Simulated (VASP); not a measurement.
CsI: single point with r2SCAN

Crystal: CsI.

```
Cs I
1.0
     3.71451    3.71451    0.00000
    -3.71451    3.71451    0.00000
     0.00000    3.71451    3.71451
Cs I
1 1
Direct
  0.00000 0.00000 0.00000
  0.50000 0.50000 0.00000
```

```json
{"Program": "VASP 6.6.1", "Task": "single point", "Functional": "r2SCAN", "Potentials or basis": "VASP PAW PBE potentials, release 64 (Cs_sv, I)", "Cutoff": "550 eV", "k mesh": "6 × 6 × 6", "Occupations": "gaussian, width 0.01 eV", "Spin": "no spin polarisation"}
```

```json
{"Pressure": "2.0 GPa", "Band gap on the k mesh": "4.63 eV (least direct gap 4.70 eV)"}
```

Levels at points of the mesh, in eV from the valence-band top:
```csv
k point,band 5,band 6,band 7,band 8,band 9,band 10,band 11,band 12
"(0.00, 0.00, 0.00)",-6.67,0.00,0.00,0.00,4.79,6.10,6.10,6.10
"(0.50, 0.00, 0.00)",-6.55,-1.00,-0.48,-0.48,6.52,7.14,8.26,8.26
"(0.50, 0.50, 0.00)",-6.79,-0.27,-0.08,-0.08,4.63,7.08,7.86,8.61
```

It took 3.2 min on 1 thread of Intel Xeon 8259CL (shared host), peak memory 0.27 GiB.

Caveat: the PAW data sets were made with another functional, which shifts forces and pressure a little; spin-orbit coupling is left out, which moves the levels of the heavy elements. A k mesh can miss the band edges.
